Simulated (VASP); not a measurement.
# CoSi2 in VASP: relaxation of the atoms with PBE

Aim: the relaxation of the atoms of CoSi2 with PBE.

All numbers are computed with VASP 6.6.1; they aren't measurements. Logs are shortened: lines on timing, memory, paths and dates and some standing lists are left out, and cuts for length are marked.

### 1 The cell of the first run

The cell holds a slab with vacuum, 6 atoms: a = 3.617 Å, b = 3.617 Å, c = 26.052 Å, α = 90.00°, β = 90.00°, γ = 120.00°.

### 2 Relaxation of the atoms, PBE

Contents of INCAR:

```
PREC = Accurate
ENCUT = 520
EDIFF = 1E-7
ISMEAR = 1
SIGMA = 0.1
LREAL = F
LASPH = T
NELM = 120
ALGO = Normal
ISIF = 2
LWAVE = F
LCHARG = F
LDIPOL = T
IDIPOL = 3
DIPOL = 0.5 0.5 0.677
GGA = PE
IBRION = 2
NSW = 80
EDIFFG = -0.02
GGA_COMPAT = F
NELMIN = 4
NELMDL = -8
```

Contents of KPOINTS:

```
regular mesh
0
Gamma
  12 12 1
```

Contents of POSCAR:

```
CoSi2
1.0
    3.6174699768      0.0000000000      0.0000000000
   -1.8087349884      3.1328208973      0.0000000000
    0.0000000000      0.0000000000     26.0524331984
Si Co
4 2
Direct
    0.6666666667      0.3333333333      0.5819085007
    0.0000000000      1.0000000000      0.6493452954
    0.3333333333      0.6666666667      0.7048304059
    0.6666666667      0.3333333333      0.7697606085
    0.3333333333      0.6666666667      0.6140583933
    0.0000000000      1.0000000000      0.7398828294
```

Potentials or basis: VASP PAW PBE potentials, release 64 (Si, Co).

The run is started by

```
$ cat potpaw_PBE.64/Si/POTCAR potpaw_PBE.64/Co/POTCAR > POTCAR
$ mpirun -np 1 vasp_std > vasp.out
```

OUTCAR:

```text
PREC = Accurate
   ENCUT = 520
   EDIFF = 1E-7
   ISMEAR = 1
   LREAL = F
   LASPH = T
   NELM = 120
   ISIF = 2
   GGA = PE
   IBRION = 2
   NSW = 80
   EDIFFG = -0.02
   NELMIN = 4
   NELMDL = -8

 ion  position               nearest neighbor table
   1  0.667  0.333  0.582-   5 2.25   5 2.25   5 2.25   2 2.73   2 2.73   2 2.73
   2  0.000  0.000  0.649-   5 2.28   5 2.28   5 2.28   6 2.36   3 2.54   3 2.54   3 2.54   1 2.73
                             1 2.73   1 2.73
   3  0.333  0.667  0.705-   6 2.28   6 2.28   6 2.28   5 2.36   2 2.54   2 2.54   2 2.54   4 2.69
                             4 2.69   4 2.69
   4  0.667  0.333  0.770-   6 2.23   6 2.23   6 2.23   3 2.69   3 2.69   3 2.69
   5  0.333  0.667  0.614-   1 2.25   1 2.25   1 2.25   2 2.28   2 2.28   2 2.28   3 2.36
   6  0.000  0.000  0.740-   4 2.23   4 2.23   4 2.23   3 2.28   3 2.28   3 2.28   2 2.36

  LATTYP: Found a hexagonal cell.
 ALAT       =     3.6174699768
 C/A-ratio  =     7.2018381260

  Lattice vectors:

 A1 = (   3.6174699768,   0.0000000000,   0.0000000000)
 A2 = (  -1.8087349884,   3.1328208973,   0.0000000000)
 A3 = (   0.0000000000,   0.0000000000,  26.0524331984)

Analysis of symmetry for initial positions (statically):
=====================================================================
 Subroutine PRICEL returns:
 Original cell was already a primitive cell.

 Routine SETGRP: Setting up the symmetry group for a
 hexagonal supercell.

 Subroutine GETGRP returns: Found  6 space group operations
 (whereof  6 operations were pure point group operations)
 out of a pool of 24 trial point group operations.

The static configuration has the point symmetry C_3v.

Analysis of symmetry for dynamics (positions and initial velocities):
=====================================================================
 Subroutine PRICEL returns:
 Original cell was already a primitive cell.

 Routine SETGRP: Setting up the symmetry group for a
 hexagonal supercell.

 Subroutine GETGRP returns: Found  6 space group operations
 (whereof  6 operations were pure point group operations)
 out of a pool of 24 trial point group operations.

The dynamic configuration has the point symmetry C_3v.

 Subroutine INISYM returns: Found  6 space group operations
 (whereof  6 operations are pure point group operations),
 and found     1 'primitive' translations

----------------------------------------------------------------------------------------

                                     Primitive cell

  volume of cell :     295.2492

  direct lattice vectors                    reciprocal lattice vectors
     3.617469977  0.000000000  0.000000000     0.276436296  0.159600570  0.000000000
    -1.808734988  3.132820897  0.000000000     0.000000000  0.319201139  0.000000000
     0.000000000  0.000000000 26.052433198     0.000000000  0.000000000  0.038384131

  length of vectors
     3.617469977  3.617469977 26.052433198     0.319201139  0.319201139  0.038384131

  position of ions in fractional coordinates (direct lattice)
     0.666666667  0.333333333  0.581908501
     0.000000000  0.000000000  0.649345295
     0.333333333  0.666666667  0.704830406
     0.666666667  0.333333333  0.769760609
     0.333333333  0.666666667  0.614058393
     0.000000000  0.000000000  0.739882829

  ion indices of the primitive-cell ions
   primitive index   ion index
                 1           1
                 2           2
                 3           3
                 4           4
                 5           5
                 6           6

----------------------------------------------------------------------------------------

 KPOINTS: regular mesh

Automatic generation of k-mesh.
 Grid dimensions read from file:
 generate k-points for:   12   12    1

 Generating k-lattice:

  Cartesian coordinates                     Fractional coordinates (reciprocal lattice)
     0.023036358  0.013300047  0.000000000     0.083333333  0.000000000  0.000000000
     0.000000000  0.026600095  0.000000000     0.000000000  0.083333333  0.000000000
     0.000000000  0.000000000  0.038384131     0.000000000  0.000000000  1.000000000

  Length of vectors
     0.026600095  0.026600095  0.038384131

  Shift w.r.t. Gamma in fractional coordinates (k-lattice)
     0.000000000  0.000000000  0.000000000

 Subroutine IBZKPT returns following result:
 ===========================================

 Found     19 irreducible k-points:

 Following reciprocal coordinates:
            Coordinates               Weight
  0.000000  0.000000  0.000000      1.000000
  0.083333 -0.000000  0.000000      6.000000
  0.166667 -0.000000  0.000000      6.000000
  0.250000  0.000000  0.000000      6.000000
  0.333333 -0.000000  0.000000      6.000000
  0.416667 -0.000000  0.000000      6.000000
[... 11 lines left out ...]
  0.333333  0.250000  0.000000     12.000000
  0.333333  0.333333  0.000000      2.000000
   k-points           NKPTS =     19   k-points in BZ     NKDIM =     19   number of bands    NBANDS=     21
   number of dos      NEDOS =    301   number of ions     NIONS =      6
   total plane-waves  NPLWV = 153664
   dimension x,y,z NGX =    28 NGY =   28 NGZ =  196
   dimension x,y,z NGXF=    56 NGYF=   56 NGZF=  392
   ions per type =               4   2
   NGX,Y,Z   is equivalent  to a cutoff of  12.87, 12.87, 12.51 a.u.
   NGXF,Y,Z  is equivalent  to a cutoff of  25.74, 25.74, 25.01 a.u.
 SYSTEM =  unknown system
   PREC   = accura    normal or accurate (medium, high low for compatibility)
   ISTART =      0    job   : 0-new  1-cont  2-samecut
   ICHARG =      2    charge: 1-file 2-atom 10-const
   ISPIN  =      1    spin polarized calculation?
   LNONCOLLINEAR =      F non collinear calculations
   LSORBIT =      F    spin-orbit coupling
   LASPH  =      T    aspherical Exc in radial PAW
   ENCUT  =  520.0 eV  38.22 Ry    6.18 a.u.   6.73  6.73 48.44*2*pi/ulx,y,z
   NELM   =    120;   NELMIN=  4; NELMDL= -8     # of ELM steps
   EDIFF  = 0.1E-06   stopping-criterion for ELM
   LREAL  =      F    real-space projection
   EDIFFG = -.2E-01   stopping-criterion for IOM
   NSW    =     80    number of steps for IOM
   IBRION =      2    ionic relax: 0-MD 1-quasi-New 2-CG
   NFREE  =      1    steps in history (QN), initial steepest desc. (CG)
   ISIF   =      2    stress and relaxation
   ISYM   =      2    0-nonsym 1-usesym 2-fastsym
   POTIM  = 0.5000    time-step for ionic-motion
   TEBEG  =    0.0;   TEEND  =   0.0 temperature during run
   PSTRESS=    0.0 pullay stress
   NELECT =      34.0000    total number of electrons
   NUPDOWN=      -1.0000    fix difference up-down
   EMIN   =  10.00;   EMAX   =-10.00  energy-range for DOS
   EFERMI =   0.00;   METHOD = LEGACY
   ISMEAR =     1;   SIGMA  =   0.10  broadening in eV -4-tet -1-fermi 0-gaus
   EFERMI_NEDOS =   21; number of points for ismear=-14 and -15
   IALGO  =     38    algorithm
   IMIX   =      4    mixing-type and parameters
     AMIX     =   0.40;   BMIX     =  1.00
     AMIX_MAG =   1.60;   BMIX_MAG =  1.00
  volume/ion in A,a.u.               =      49.21       332.07
  Fermi-wavevector in a.u.,A,eV,Ry     =   0.796474  1.505117  8.631137  0.634371
  Thomas-Fermi vector in A             =   1.903004
   LORBIT       =      0    0 simple, 1 ext, 2 COOP (PROOUT), +10 PAW based schemes
   GGA     = PE    functional components
   LHFCALC =     F    Hartree Fock is set to
   AEXX    =    0.0000 exact exchange contribution
   IVDW    =     0    specifies the selected vdW correction
   LEPSILON=     F    determine dielectric tensor
   LRPA    =     F    only Hartree local field effects (RPA)
 conjugate gradient relaxation of ions
 non-spin polarized calculation
 Methfessel and Paxton  Order N= 1 SIGMA  =   0.10
  energy-cutoff  :      520.00
  volume of cell :      295.25
 maximum number of plane-waves:      8005
 NGX is ok and might be reduce to    28
   NGX = 13   NGY = 13   NGZ = 97

--------------------------------------- Ionic step        1  -------------------------------------------

 number of electron      33.9999997 magnetization

 Free energy of the ion-electron system (eV)
  ---------------------------------------------------
  ext. energy  EPLUGINS =         0.00000000
  ---------------------------------------------------
  free energy    TOTEN  =       -36.22291433 eV

  energy without entropy =      -36.21640840  energy(sigma->0) =      -36.22074569

------------------------ aborting loop because EDIFF is reached ----------------------------------------

  FORCE on cell =-STRESS in cart. coord.  units (eV):
  Direction    XX          YY          ZZ          XY          YZ          ZX
  --------------------------------------------------------------------------------------
  -------------------------------------------------------------------------------------
  Total        4.3680350      4.3680350     -1.3086763      0.0000000      0.0000000     -0.0000000
  in kB       23.7032499     23.7032499     -7.1015646      0.0000000      0.0000000     -0.0000000
  external PRESSURE =      13.4349784 kB  Pullay stress =       0.0000000 kB
[... 101 lines left out ...]
  FREE ENERGIE OF THE ION-ELECTRON SYSTEM (eV)
  ---------------------------------------------------
  free  energy   TOTEN  =       -36.2436250541 eV

  energy  without entropy=      -36.2386744316  energy(sigma->0) =      -36.24197485

[... ionic steps 4 to 7 ...]

--------------------------------------- Ionic step        8  -------------------------------------------

 number of electron      33.9999998 magnetization

------------------------ aborting loop because EDIFF is reached ----------------------------------------
[... 69 lines left out ...]
  FREE ENERGIE OF THE ION-ELECTRON SYSTEM (eV)
  ---------------------------------------------------
  free  energy   TOTEN  =       -36.2508951340 eV

  energy  without entropy=      -36.2468884142  energy(sigma->0) =      -36.24955956

 dipolmoment           0.000000      0.000000      0.000451 electrons x Angstroem

--------------------------------------- Ionic step       10  -------------------------------------------

 number of electron      33.9999998 magnetization

 dipolmoment           0.000000      0.000000     -0.000046 electrons x Angstroem

 Free energy of the ion-electron system (eV)
  ---------------------------------------------------
  ext. energy  EPLUGINS =         0.00000000
  ---------------------------------------------------
  free energy    TOTEN  =       -36.25094889 eV

  energy without entropy =      -36.24710233  energy(sigma->0) =      -36.24966670

 E-fermi :  -0.9925     XC(G=0):  -3.7007

 val. band max:       -1.0397751016   @ k =   0.3333   0.0833   0.0000
 cond. band min:      -0.9874840415   @ k =   0.1667  -0.0000   0.0000
 fundamental gap:      0.0522910602
 Fermi energy:        -0.9925482953

 k-point     1 :       0.0000    0.0000    0.0000
  band No.  band energies     occupation
      1     -13.8093      2.00000
      2     -11.6896      2.00000
      3      -8.6926      2.00000
      4      -4.9635      2.00000
      5      -4.7598      2.00000
      6      -4.7598      2.00000
[... 445 lines left out ...]
     20       0.1002     -0.00000
     21       2.5361      0.00000

------------------------ aborting loop because EDIFF is reached ----------------------------------------

 vacuum level on the upper side and lower side of the slab       (xc-potential included)        -0.108        -0.104

  FORCE on cell =-STRESS in cart. coord.  units (eV):
  Direction    XX          YY          ZZ          XY          YZ          ZX
  --------------------------------------------------------------------------------------
  -------------------------------------------------------------------------------------
  Total        5.2513112      5.2513112     -0.0144764      0.0000000      0.0000000      0.0000000
  in kB       28.4963704     28.4963704     -0.0785567      0.0000000      0.0000000      0.0000000
  external PRESSURE =      18.9713947 kB  Pullay stress =       0.0000000 kB
[... 21 lines left out ...]
  FREE ENERGIE OF THE ION-ELECTRON SYSTEM (eV)
  ---------------------------------------------------
  free  energy   TOTEN  =       -36.2509488872 eV

  energy  without entropy=      -36.2471023299  energy(sigma->0) =      -36.24966670

 reached required accuracy - stopping structural energy minimisation

 vacuum level on the upper side and lower side of the slab         3.719         3.722
```

It took 45 min on 1 thread of Intel Xeon 8259CL, shared host; peak memory 0.49 GiB.

Results:

- Free energy: -36.2509 eV
- Energy gained by relaxing: 4.7 meV/atom
- Ionic steps: 10
- Largest force after relaxing: 0.010 eV/Å
- Band gap on the k mesh: zero (bands 17 and 18 overlap by 2.39 eV)

Forces in eV/Å, atoms in the order of the input:
```
Si   0.000  0.000 -0.004
Si   0.000  0.000 -0.003
Si   0.000  0.000  0.006
Si   0.000  0.000  0.003
Co   0.000  0.000  0.008
Co   0.000  0.000 -0.010
```

Step by step:
```tsv
step	energy change (eV)	largest force (eV/Å)	pressure (GPa)
1	0.0000	0.6341	1.34
2	-0.0185	0.2621	1.49
3	-0.0207	0.2805	1.56
4	-0.0254	0.1459	1.68
5	-0.0270	0.1009	1.80
6	-0.0270	0.1077	1.81
7	-0.0278	0.0450	1.85
8	-0.0280	0.0310	1.88
9	-0.0280	0.0304	1.88
10	-0.0280	0.0098	1.90
```

Final structure:
```
CELL_PARAMETERS angstrom
3.61747 0.00000 0.00000
-1.80873 3.13282 0.00000
0.00000 0.00000 26.05243
ATOMIC_POSITIONS crystal
Si 0.66667 0.33333 0.58466
Si 0.00000 0.00000 0.64850
Si 0.33333 0.66667 0.70475
Si 0.66667 0.33333 0.76861
Co 0.33333 0.66667 0.61426
Co 0.00000 0.00000 0.73901
```

Spin polarisation is off, so any magnetic state and its effect on volume and gap are missing.

The gap in the log of VASP goes by the Fermi energy; the results here count the filled bands.